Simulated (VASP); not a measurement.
# VSi2 (P1) in VASP: a series of runs

The runs below take VSi2 through single point, with LDA.

Program: VASP 6.6.1. These are calculated values, not measurements. Logs are shortened: lines on timing, memory, paths and dates and some standing lists are left out, and cuts for length are marked.

## (1) The cell of the first run

The typed cell holds 36 atoms: a = 7.905 Å, b = 7.905 Å, c = 9.218 Å, α = 73.05°, β = 73.05°, γ = 60.65°.

## (2) Single point, LDA

Contents of INCAR:

```
SYSTEM = VSi2
  ALGO = Normal
  EDIFF = 1E-6
  ENCUT = 400
  GGA = CA
  GGA_COMPAT = .False.
  ISIF = 2
  ISMEAR = -1
  LASPH = .True.
  LCHARG = .False.
  LREAL = Auto
  LWAVE = .False.
  NBANDS = 150
  NELECT = 261.0
  NELM = 120
  PREC = Accurate
  SIGMA = 0.17
```

Contents of KPOINTS:

```
k-points
0
Gamma
  2 2 1
  0 0 0
```

Contents of POSCAR:

```
VSi2
1.0
   -2.3045770000      3.9916440000      6.4225080000
    4.6091540000      0.0000000000      6.4225080000
    4.6091540000      7.9832890000      0.0000000000
V Si
12 24
Direct
    0.3252277948      0.8333694386      0.0811828839
    0.4174945635      0.4155600625      0.0430161467
    0.0041237961      0.4918506737     -0.0022372641
    0.3361658132      0.8369740256      0.5846144050
    0.4199118512      0.4087363965      0.5393593265
   -0.0015163658      0.5004958921      0.4964561338
    0.8291575498      0.3417090338      0.3359765933
    0.9193986167      0.9222028263      0.2873737914
    0.4969708941     -0.0008095814      0.2580601945
    0.8322423454      0.3389979240      0.8303200392
    0.9140824556      0.9249498975      0.7921056410
    0.4936455343      0.0000089695      0.7525899119
    0.1691705151      0.3354454387      0.2598843069
    0.7576206543      0.0720707996      0.0274257967
    0.1630955634      0.0190762611      0.3389430813
    0.3367223071      0.1682517622      0.9951943896
    0.0695073506      0.7529439410      0.0512134035
    0.0080515819      0.1610723803      0.0737115932
    0.1775829503      0.3343198764      0.7407914309
    0.7502018352      0.0631252950      0.5347496935
    0.1681257860     -0.0046071108      0.8290444847
    0.3214749620      0.1718837073      0.5059551767
    0.0883612533      0.7624434479      0.5358935814
   -0.0067663121      0.1753920266      0.5718831811
    0.6770540596      0.8146529184      0.5030559742
    0.2639797799      0.5704138869      0.3016033486
    0.6780139555      0.4958888251      0.5926266308
    0.8400469830      0.6655330801      0.2509155688
    0.5778693508      0.2558703658      0.2897491589
    0.4945882260      0.6763873493      0.3374899588
    0.6660702394      0.8278165724      0.0057225443
    0.2549265368      0.5857419373      0.7910178398
    0.6707346768      0.4955698261      0.0886935136
    0.8434292471      0.6694532593      0.7503837963
    0.5771598097      0.2527029168      0.7869041830
    0.4893961809      0.6603571553      0.8286690700
```

Potentials or basis: VASP PAW LDA potentials, release 64 (V_sv, Si).

Launch:

```sh
> cat potpaw_LDA.64/V_sv/POTCAR potpaw_LDA.64/Si/POTCAR > POTCAR
> mpirun -np 1 vasp_std > vasp.out
```

OUTCAR:

```text
SYSTEM = VSi2
   EDIFF = 1E-6
   ENCUT = 400
   GGA = CA
   ISIF = 2
   ISMEAR = -1
   LASPH = .True.
   LREAL = Auto
   NELECT = 261.0
   NELM = 120
   PREC = Accurate

 ion  position               nearest neighbor table
   1  0.325  0.833  0.081-  17 2.50  31 2.56  16 2.57  18 2.58  26 2.58  21 2.64  36 2.71  30 2.72
                            33 2.73  15 2.80
   2  0.417  0.416  0.043-  36 2.48  16 2.51  13 2.54  33 2.54  29 2.61  32 2.66  26 2.69  35 2.70
                            14 2.73  17 2.74
   3  0.004  0.492  0.998-  18 2.49  33 2.51  32 2.56  17 2.56  34 2.62  16 2.62  19 2.68  31 2.69
                            28 2.71  13 2.75
   4  0.336  0.837  0.585-  22 2.49  23 2.49  25 2.51  32 2.51  36 2.56  21 2.58  30 2.61  15 2.65
                            24 2.72  27 2.73
   5  0.420  0.409  0.539-  19 2.42  22 2.47  26 2.52  30 2.56  29 2.60  35 2.60  27 2.65  20 2.70
                            32 2.72  23 2.74
   6  0.998  0.500  0.496-  27 2.44  24 2.48  26 2.51  25 2.54  13 2.55  28 2.59  22 2.60  23 2.64
                            19 2.67  34 2.70
   7  0.829  0.342  0.336-  28 2.49  24 2.54  13 2.55  29 2.56  33 2.61  15 2.62  20 2.63  27 2.67
                            30 2.67  18 2.81
   8  0.919  0.922  0.287-  18 2.50  28 2.53  20 2.54  17 2.56  15 2.59  25 2.60  23 2.66  29 2.70
                            14 2.73  26 2.78
   9  0.497  0.999  0.258-  30 2.45  15 2.46  29 2.52  14 2.64  13 2.65  22 2.67  25 2.68  31 2.70
[... 11 lines left out ...]
  15  0.163  0.019  0.339-  13 2.41   9 2.46  23 2.48  24 2.49   8 2.59   7 2.62   4 2.65  30 2.69
                            18 2.75   1 2.80  22 3.01  20 3.14
  16  0.337  0.168  0.995-  35 2.47  18 2.51   2 2.51   1 2.57  12 2.61   3 2.62  19 2.67  31 2.68
                             9 2.74  13 2.78  14 3.11  32 3.14
  17  0.070  0.753  0.051-  28 2.39   1 2.50  14 2.53   3 2.56   8 2.56  21 2.59  11 2.69   2 2.74
                            32 2.75  26 2.78  31 3.08  18 3.08  13 3.14
  18  0.008  0.161  0.074-   3 2.49   8 2.50  16 2.51  14 2.57   1 2.58  21 2.61  10 2.65  33 2.68
                            15 2.75   7 2.81  17 3.08
  19  0.178  0.334  0.741-   5 2.42  22 2.53  32 2.54  21 2.60  10 2.60  12 2.60  16 2.67   6 2.67
                            34 2.67   3 2.68  35 3.03
  20  0.750  0.063  0.535-  25 2.41  12 2.54   8 2.54  23 2.56  24 2.61   7 2.63  29 2.65   5 2.70
                            11 2.72  35 2.77  34 3.03  22 3.14  15 3.14
  21  0.168  0.995  0.829-  11 2.46  12 2.48   4 2.58  17 2.59  19 2.60  18 2.61  36 2.62   1 2.64
                            10 2.71  24 2.75  22 3.07  32 3.07  14 3.08
  22  0.321  0.172  0.506-   5 2.47  24 2.47   4 2.49  19 2.53  13 2.57  29 2.59   6 2.60  12 2.66
                             9 2.67  25 2.85  15 3.01  26 3.05  21 3.07  20 3.14
  23  0.088  0.762  0.536-  15 2.48   4 2.49  34 2.55  20 2.56   6 2.64  26 2.64   8 2.66  11 2.70
                            32 2.70   5 2.74  30 3.05  24 3.07
  24  0.993  0.175  0.572-  22 2.47   6 2.48  15 2.49   7 2.54  27 2.55  11 2.56  20 2.61  10 2.72
                             4 2.72  21 2.75  13 3.01  23 3.07
  25  0.677  0.815  0.503-  27 2.41  20 2.41   4 2.51   6 2.54   8 2.60  28 2.61  34 2.64   9 2.68
                            12 2.73  22 2.85  30 3.07  36 3.12
  26  0.264  0.570  0.302-  13 2.47  30 2.48   6 2.51  29 2.51   5 2.52   1 2.58  23 2.64   2 2.69
                            17 2.78   8 2.78  22 3.05  33 3.11
  27  0.678  0.496  0.593-  25 2.41   6 2.44  35 2.49  10 2.51  24 2.55  36 2.55   5 2.65   7 2.67
                             4 2.73  30 2.77  34 3.12  32 3.15
  28  0.840  0.666  0.251-  17 2.39   7 2.49   8 2.53  30 2.58   6 2.59  25 2.61  13 2.63  31 2.65
                             9 2.70   3 2.71  14 3.14
  29  0.578  0.256  0.290-  33 2.47  26 2.51   9 2.52   7 2.56  22 2.59   5 2.60   2 2.61  20 2.65
                             8 2.70  14 2.83  13 3.06
  30  0.495  0.676  0.337-   9 2.45  26 2.48   5 2.56  28 2.58   4 2.61   7 2.67  15 2.69  33 2.71
                             1 2.72  27 2.77  23 3.05  25 3.07  31 3.11
  31  0.666  0.828  0.006-  14 2.44  33 2.50   1 2.56  11 2.58  28 2.65  34 2.67  16 2.68   3 2.69
                             9 2.70  12 2.71  17 3.08  30 3.11
  32  0.255  0.586  0.791-  36 2.34   4 2.51  19 2.54   3 2.56  35 2.62   2 2.66  23 2.70  11 2.71
                             5 2.72  17 2.75  21 3.07  34 3.10  16 3.14  27 3.15
  33  0.671  0.496  0.089-  29 2.47  31 2.50   3 2.51   2 2.54   7 2.61  18 2.68  10 2.69  30 2.71
                             1 2.73  36 2.80  26 3.11
  34  0.843  0.669  0.750-  11 2.49  10 2.54  23 2.55   3 2.62  25 2.64  19 2.67  31 2.67   6 2.70
                            36 2.71  12 2.72  20 3.03  32 3.10  27 3.12
  35  0.577  0.253  0.787-  16 2.47  27 2.49  12 2.51  10 2.58   5 2.60  32 2.62  14 2.64  11 2.65
                             2 2.70  20 2.77  19 3.03  36 3.06
  36  0.489  0.660  0.829-  32 2.34   2 2.48  27 2.55   4 2.56  12 2.58  21 2.62  10 2.66   1 2.71
                            34 2.71  33 2.80  35 3.06  25 3.12

  LATTYP: Found a base centered monoclinic cell.
 ALAT       =    13.6469312672
 B/A-ratio  =     0.5849878280
 C/A-ratio  =     0.6754857850
 COS(beta)  =    -0.3377428608

  Lattice vectors:

 A1 = (   2.3045770000,  -3.9916440000,  -6.4225080000)
 A2 = (  -4.6091540000,   0.0000000000,  -6.4225080000)
 A3 = (   4.6091540000,   7.9832890000,   0.0000000000)

[... 162 lines left out ...]

 Subroutine IBZKPT returns following result:
 ===========================================

 Found      4 irreducible k-points:

 Following reciprocal coordinates:
            Coordinates               Weight
  0.000000  0.000000  0.000000      1.000000
  0.500000 -0.000000 -0.000000      1.000000
  0.000000  0.500000  0.000000      1.000000
  0.500000  0.500000  0.000000      1.000000
   k-points           NKPTS =      4   k-points in BZ     NKDIM =      4   number of bands    NBANDS=    150
   number of dos      NEDOS =    301   number of ions     NIONS =     36
   total plane-waves  NPLWV = 174960
   dimension x,y,z NGX =    54 NGY =   54 NGZ =   60
   dimension x,y,z NGXF=   108 NGYF=  108 NGZF=  120
   ions per type =              12  24
   NGX,Y,Z   is equivalent  to a cutoff of  11.36, 11.36, 10.82 a.u.
   NGXF,Y,Z  is equivalent  to a cutoff of  22.71, 22.71, 21.64 a.u.
 SYSTEM =  VSi2
   PREC   = accura    normal or accurate (medium, high low for compatibility)
   ISTART =      0    job   : 0-new  1-cont  2-samecut
   ICHARG =      2    charge: 1-file 2-atom 10-const
   ISPIN  =      1    spin polarized calculation?
   LNONCOLLINEAR =      F non collinear calculations
   LSORBIT =      F    spin-orbit coupling
   LASPH  =      T    aspherical Exc in radial PAW
   ENCUT  =  400.0 eV  29.40 Ry    5.42 a.u.  12.89 12.89 15.03*2*pi/ulx,y,z
   NELM   =    120;   NELMIN=  2; NELMDL= -5     # of ELM steps
   EDIFF  = 0.1E-05   stopping-criterion for ELM
   LREAL  =      T    real-space projection
   EDIFFG = 0.1E-04   stopping-criterion for IOM
   NSW    =      0    number of steps for IOM
   IBRION =     -1    ionic relax: 0-MD 1-quasi-New 2-CG
   NFREE  =      0    steps in history (QN), initial steepest desc. (CG)
   ISIF   =      2    stress and relaxation
   ISYM   =      2    0-nonsym 1-usesym 2-fastsym
   POTIM  = 0.5000    time-step for ionic-motion
   TEBEG  =    0.0;   TEEND  =   0.0 temperature during run
   PSTRESS=    0.0 pullay stress
   NELECT =     261.0000    total number of electrons
   NUPDOWN=      -1.0000    fix difference up-down
   EMIN   =  10.00;   EMAX   =-10.00  energy-range for DOS
   EFERMI =   0.00;   METHOD = LEGACY
   ISMEAR =    -1;   SIGMA  =   0.17  broadening in eV -4-tet -1-fermi 0-gaus
   EFERMI_NEDOS =   21; number of points for ismear=-14 and -15
   IALGO  =     38    algorithm
   IMIX   =      4    mixing-type and parameters
     AMIX     =   0.40;   BMIX     =  1.00
     AMIX_MAG =   1.60;   BMIX_MAG =  1.00
  volume/ion in A,a.u.               =      13.13        88.60
  Fermi-wavevector in a.u.,A,eV,Ry     =   1.343102  2.538095 24.543874  1.803924
  Thomas-Fermi vector in A             =   2.471203
   LORBIT       =      0    0 simple, 1 ext, 2 COOP (PROOUT), +10 PAW based schemes
   GGA     = CA    functional components
   LHFCALC =     F    Hartree Fock is set to
   AEXX    =    0.0000 exact exchange contribution
   IVDW    =     0    specifies the selected vdW correction
   LEPSILON=     F    determine dielectric tensor
   LRPA    =     F    only Hartree local field effects (RPA)
 non-spin polarized calculation
  energy-cutoff  :      400.00
  volume of cell :      472.65
 maximum number of plane-waves:      8588
 NGX is ok and might be reduce to    54

 number of electron     261.0000008 magnetization

 Free energy of the ion-electron system (eV)
  ---------------------------------------------------
  ext. energy  EPLUGINS =         0.00000000
  ---------------------------------------------------
  free energy    TOTEN  =      -181.46466422 eV

  energy without entropy =     -180.18479294  energy(sigma->0) =     -180.82472858

 E-fermi :  11.6518     XC(G=0): -12.3836

 val. band max:       11.6266955571   @ k =   0.5000   0.5000   0.0000
 cond. band min:      11.6778000523   @ k =   0.5000   0.5000   0.0000
 fundamental gap:      0.0511044951
 Fermi energy:        11.6517676894

 k-point     1 :       0.0000    0.0000    0.0000
  band No.  band energies     occupation
      1     -51.8009      2.00000
      2     -51.7932      2.00000
      3     -51.7798      2.00000
      4     -51.7730      2.00000
      5     -51.7689      2.00000
      6     -51.7686      2.00000
[... 569 lines left out ...]
    141      12.7475      0.00317
    142      12.8456      0.00178
 [bands above 142 left out]

------------------------ aborting loop because EDIFF is reached ----------------------------------------

  FORCE on cell =-STRESS in cart. coord.  units (eV):
  Direction    XX          YY          ZZ          XY          YZ          ZX
  --------------------------------------------------------------------------------------
  -------------------------------------------------------------------------------------
  Total       84.6989458     76.6923068    101.2937885     -5.2731833      0.3179328      1.1484763
  in kB      287.1116936    259.9708637    343.3647363    -17.8749874      1.0777256      3.8930941
  external PRESSURE =     296.8157645 kB  Pullay stress =       0.0000000 kB

 VOLUME and BASIS-vectors are now :
 -----------------------------------------------------------------------------
  energy-cutoff  :      400.00
  volume of cell :      472.65
      direct lattice vectors                 reciprocal lattice vectors
    -2.304577000  3.991644000  6.422508000    -0.108479781  0.062630830  0.077851209
     4.609154000  0.000000000  6.422508000     0.108479781 -0.062630830  0.077851205
     4.609154000  7.983289000  0.000000000     0.054239884  0.093946245 -0.038925600

 POSITION                                       TOTAL-FORCE (eV/Angst)
 -----------------------------------------------------------------------------------
      3.46580      1.94630      7.44110        -0.239160      0.662955      0.351774
      1.15150      2.00990      5.35030        -0.109326     -0.070534     -0.217204
      6.85635      7.98189      3.18540         0.710672     -0.019805      0.660476
      5.77760      6.00900      7.53450        -0.079096     -0.208898     -0.458395
      3.40220      5.98200      5.32200         0.544183      0.163206      0.713442
      2.29402      7.94894      9.62721         0.209291      0.724822      0.822214
[... 28 lines left out ...]
      3.46160      8.58590      5.32980        -0.153007      0.272822      0.206776
      5.73530      8.56900      7.38430         0.179888      0.981479      1.329499
 -----------------------------------------------------------------------------------
    total drift:                                0.000195      0.000233      0.004885

  FREE ENERGIE OF THE ION-ELECTRON SYSTEM (eV)
  ---------------------------------------------------
  free  energy   TOTEN  =      -181.4646642234 eV

  energy  without entropy=     -180.1847929370  energy(sigma->0) =     -180.82472858
```

It took 17 min on 1 thread of Oxide Virtual Turin-like, shared host; peak memory 0.35 GiB.

Results:

```
Free energy   : -181.4647 eV
Largest force : 1.662 eV/Å
```

Forces on the atoms (eV/Å):
```
V   -0.239  0.663  0.352
V   -0.109 -0.071 -0.217
V    0.711 -0.020  0.660
V   -0.079 -0.209 -0.458
V    0.544  0.163  0.713
V    0.209  0.725  0.822
V   -0.631  0.069 -0.264
V    0.152  0.384 -0.326
V   -0.472 -0.579  0.577
V   -0.212  0.191 -0.283
V   -0.761 -0.292 -0.455
V   -0.632  0.082  0.378
Si  -0.239 -0.735  0.217
Si   1.170  0.540  0.371
Si  -0.727 -0.474 -0.773
Si   0.099  0.095 -0.298
Si  -0.704 -0.222  0.694
Si   0.227 -0.010 -0.167
Si   0.687  0.444 -0.698
Si   0.902  0.189  0.844
Si   0.519  0.240  0.154
Si  -0.811  0.146  0.376
Si  -0.118  0.016 -0.596
Si   0.312  0.638 -0.633
Si   0.618 -0.615  0.370
Si   0.213 -0.860  0.379
Si  -0.139 -0.791 -0.829
Si   0.269 -0.142 -0.519
Si  -0.330  0.376 -0.124
Si  -0.507  0.087 -0.097
Si   0.014 -0.416 -0.237
Si   0.012 -0.363 -0.928
Si   0.004 -0.365 -0.034
Si   0.023 -0.140 -0.508
Si  -0.153  0.273  0.207
Si   0.180  0.981  1.329
```

Caveat: the k points lie up to 0.72 Å⁻¹ apart, too coarse for converged energies and pressures of a metal; the cell carries a net charge on a neutralising background, which shifts energy and pressure; the cell is charged against a uniform background, so pressure and absolute levels hang on convention; an odd number of electrons without spin polarisation forces a metal; a magnetic or distorted state may lie lower.

## (3) Single point, LDA

Contents of INCAR:

```
PREC     = Accurate       # precision mode
ENCUT    = 400            # plane-wave cutoff, eV
EDIFF    = 1E-6           # SCF threshold, eV
ISMEAR   = -1             # smearing method
SIGMA    = 0.17           # smearing width, eV
LREAL    = Auto         
LASPH    = T              # aspherical terms in the spheres
NELM     = 120            # most SCF steps
ALGO     = Normal         # electronic algorithm
ISIF     = 2              # what is computed and relaxed
LWAVE    = F              # write WAVECAR
LCHARG   = F              # write CHGCAR
GGA      = CA             # functional
NBANDS   = 150            # bands
NELECT   = 261.0        
GGA_COMPAT= F
```

Contents of KPOINTS:

```
Automatic mesh
0
Gamma
  2 2 1
```

Contents of POSCAR:

```
VSi2
1.0
   -2.3045770000      3.9916440000      6.4225080000
    4.6091540000      0.0000000000      6.4225080000
    4.6091540000      7.9832890000      0.0000000000
V Si
12 24
Direct
    0.3188783809      0.8309528065      0.0843951690
    0.4282256532      0.4086436819      0.0448406215
    0.0096121834      0.4942096881     -0.0047810388
    0.3358028794      0.8376327940      0.5809753914
    0.4271632963      0.4096437579      0.5341803599
    0.0054793935      0.5041034673      0.4978434592
    0.8238876012      0.3420899266      0.3376470525
    0.9177636640      0.9292095122      0.2893562011
    0.4939711167      0.0001037836      0.2545621430
    0.8343114901      0.3427987603      0.8369264280
    0.9215619876      0.9176104976      0.7869128402
    0.4979000232      0.0029012215      0.7521286477
    0.1644712227      0.3393973595      0.2515867120
    0.7583718691      0.0716465599      0.0367955462
    0.1640618803      0.0179853823      0.3320340000
    0.3294197496      0.1645150185      0.9974928420
    0.0796989902      0.7500080339      0.0447522323
    0.0016512004      0.1590336909      0.0701852327
    0.1703004838      0.3318865123      0.7454848617
    0.7483845378      0.0672469880      0.5377251594
    0.1584392705      0.0025725959      0.8303428369
    0.3326575292      0.1647338325      0.5051363629
    0.0982679499      0.7580330466      0.5267940729
   -0.0104455643      0.1733414299      0.5841571029
    0.6728857404      0.8183852709      0.4927267035
    0.2616466404      0.5752071245      0.2936258174
    0.6743911783      0.4878962022      0.5862459068
    0.8299917739      0.6683014162      0.2621686771
    0.5938502471      0.2487489369      0.2889362046
    0.4853572617      0.6821305795      0.3344644793
    0.6660742178      0.8212730926      0.0094909310
    0.2531050638      0.5806502231      0.7828972107
    0.6809331480      0.4830046781      0.0852477325
    0.8480591881      0.6713939601      0.7534049726
    0.5751690674      0.2546469484      0.7841166520
    0.5000503341      0.6725912570      0.8285528789
```

Potentials or basis: VASP PAW LDA potentials, release 64 (V_sv, Si).

Launch:

```sh
> cat potpaw_LDA.64/V_sv/POTCAR potpaw_LDA.64/Si/POTCAR > POTCAR
> mpirun -np 1 vasp_std > vasp.out
```

It took 17 min on 1 thread of Oxide Virtual Turin-like, shared host; peak memory 0.35 GiB.

Results (log left out):

* Free energy: -181.5360 eV
* Largest force: 1.440 eV/Å

Forces in eV/Å, atoms in the order of the input:
```
V   -0.473  0.471  1.277
V    0.063 -0.851 -0.308
V    0.727  0.217  0.078
V   -0.074  0.114 -0.424
V    0.946  0.277 -0.165
V    0.085  0.097 -0.135
V   -0.886  0.478  0.436
V   -0.409  0.018 -0.610
V   -0.570 -0.168  0.638
V   -0.756 -0.688 -0.693
V    0.492  0.221 -0.338
V   -0.233 -0.068 -0.247
Si  -0.054 -0.027  0.258
Si   0.572 -0.270 -0.156
Si   0.095 -0.145 -0.653
Si  -0.106  0.251  0.429
Si  -0.150 -0.241 -0.177
Si   0.283  0.465  0.349
Si   0.167  0.202  0.102
Si   0.190  0.349  0.663
Si  -0.215  0.449  0.256
Si  -0.252 -0.445  0.308
Si   0.566  0.048 -0.806
Si  -0.442 -0.073  0.099
Si   0.818  0.419  0.332
Si  -0.370 -0.226 -0.093
Si   0.456 -0.282  0.214
Si  -0.581 -0.654  0.199
Si   0.419 -0.291 -0.666
Si  -0.814  0.235 -0.045
Si   0.197 -0.375  0.218
Si   0.063  0.402  0.237
Si   0.596 -0.313  0.231
Si  -0.318 -0.717 -0.655
Si   0.146  0.806  0.072
Si  -0.175  0.314 -0.227
```

Levels at points of the mesh, in eV from the Fermi level:
| k point | band 128 | band 129 | band 130 | band 131 | band 132 | band 133 | band 134 | band 135 |
| --- | --- | --- | --- | --- | --- | --- | --- | --- |
| (0.00, 0.00, 0.00) | -0.44 | -0.20 | -0.15 | -0.09 | 0.21 | 0.55 | 0.59 | 0.65 |
| (0.50, 0.00, 0.00) | -0.52 | -0.33 | -0.24 | -0.12 | 0.22 | 0.34 | 0.52 | 0.65 |
| (0.00, 0.50, 0.00) | -0.56 | -0.31 | -0.22 | -0.18 | 0.27 | 0.36 | 0.60 | 0.63 |
| (0.50, 0.50, 0.00) | -0.21 | -0.19 | -0.14 | -0.04 | 0.02 | 0.34 | 0.54 | 0.62 |

Caveat: the k points lie up to 0.72 Å⁻¹ apart, too coarse for converged energies and pressures of a metal; the cell carries a net charge on a neutralising background, which shifts energy and pressure; the cell is charged against a uniform background, so pressure and absolute levels hang on convention; an odd number of electrons without spin polarisation forces a metal; a magnetic or distorted state may lie lower.
